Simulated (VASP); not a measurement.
Crystal: Zr3Cl2.

```
Zr Cl
1.0
     3.19010    1.84180    5.80645
    -3.19010    1.84180    5.80645
     0.00000   -3.68360    5.80645
Zr Cl
6 4
Direct
  0.05625 0.44375 0.75000
  0.75000 0.05625 0.44375
  0.44375 0.75000 0.05625
  0.94375 0.55625 0.25000
  0.25000 0.94375 0.55625
  0.55625 0.25000 0.94375
  0.85218 0.85218 0.85218
  0.64782 0.64782 0.64782
  0.14782 0.14782 0.14782
  0.35218 0.35218 0.35218
```

```yaml
Program: VASP 6.6.1
Task: relaxation of cell and atoms
Functional: PBE
Potentials_or_basis: VASP PAW PBE potentials, release 64 (Zr_sv, Cl)
Cutoff: 600 eV
k_mesh: 3 × 3 × 3
Occupations: gaussian, width 0.1 eV
Spin: no spin polarisation
```

At the start: pressure -0.7 GPa; volume 20.47 Å³/atom.

Question: Where does the relaxation end?

Answer: Over 22 steps the energy falls by 93.9 meV/atom and the volume is 20.04 Å³/atom (-2.1 %); space group R-3c (No. 167, to 0.1 Å) before and after.

The path:
```csv
step,energy change (eV),largest force (eV/Å),pressure (GPa),volume (Å³)
1,0.0000,0.5925,-0.73,204.70
2,-0.0652,0.4576,0.44,201.93
3,-0.0921,0.3975,1.99,198.79
4,-0.1241,0.4535,1.70,199.24
5,-0.1968,0.6136,0.88,200.57
6,-0.2250,0.8961,-0.46,203.22
7,-0.2708,0.8914,-0.74,203.54
8,-0.3947,0.8661,-1.51,204.48
9,-0.5421,0.9108,-2.70,206.20
10,-0.7466,0.7060,-1.00,201.85
11,-0.8643,0.3054,2.38,195.24
12,-0.9170,0.0400,1.00,198.09
13,-0.9200,0.1052,0.63,198.96
14,-0.9252,0.0465,-0.01,200.14
15,-0.9254,0.0389,-0.16,200.43
16,-0.9273,0.0426,-0.11,200.33
17,-0.9320,0.0545,0.04,200.02
18,-0.9353,0.0818,0.41,199.38
19,-0.9369,0.0716,0.25,199.72
20,-0.9382,0.0549,0.01,200.30
21,-0.9383,0.0494,-0.07,200.50
22,-0.9387,0.0342,-0.01,200.40
```

Final structure:
```xyz
10
Lattice="2.9724 1.7161 6.5480 -2.9724 1.7161 6.5480 0.0000 -3.4322 6.5480" Properties=species:S:1:pos:R:3 pbc="T T T"
Zr   -0.9066   -1.7161    8.1850
Zr    1.9395    0.0729    8.1850
Zr   -1.0329    1.6432    8.1850
Zr    0.9066    1.7161   11.4590
Zr   -1.9395   -0.0729   11.4590
Zr    1.0329   -1.6432   11.4590
Cl    0.0000    0.0000   16.3743
Cl    0.0000    0.0000   13.0917
Cl    0.0000    0.0000    3.2697
Cl    0.0000    0.0000    6.5523
```

Caveat: the k points lie up to 0.42 Å⁻¹ apart in the final cell.

Run time: the PBE cell relaxation behind this (10 atoms in its input) took 64 min on one MPI rank of Intel Xeon 8259CL. The command was `mpirun -np 1 vasp_std > vasp.out`. The host was shared with other jobs, which can slow a run.
